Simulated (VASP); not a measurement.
A run of VASP 6.6.1:

INCAR

```
SYSTEM = CdF2
  ALGO = Normal
  EDIFF = 1E-6
  ENCUT = 600
  GGA = CA
  GGA_COMPAT = .FALSE.
  ISIF = 2
  ISMEAR = 0
  LASPH = .TRUE.
  LCHARG = .FALSE.
  LREAL = .FALSE.
  LWAVE = .FALSE.
  NBANDS = 20
  NELM = 120
  PREC = Accurate
  SIGMA = 0.02
```

Contents of KPOINTS:

```
k-points
0
G
  8 8 8
  0 0 0
```

The input POSCAR:

```
CdF2
1.0
    0.0000000000      2.6489458812      2.6489458812
    2.6489458812      0.0000000000      2.6489458812
    2.6489458812      2.6489458812      0.0000000000
Cd F
1 2
Direct
    0.0000000000      0.0000000000      0.0000000000
    0.2500000000      0.2500000000      0.2500000000
    0.7500000000      0.7500000000      0.7500000000
```

Potentials or basis: VASP PAW LDA potentials, release 64 (Cd, F).

The run is started by

```console
$ cat potpaw_LDA.64/Cd/POTCAR potpaw_LDA.64/F/POTCAR > POTCAR
$ mpirun -np 1 vasp_std > vasp.out
```

Hardware: 1 thread of Intel Xeon 8259CL, on a shared host.

How long does it take, and how much memory?

Run time: 44 s on 1 thread of Intel Xeon 8259CL, on a shared host, peak memory 0.16 GiB. Counts: scf iterations 13, k points 29.
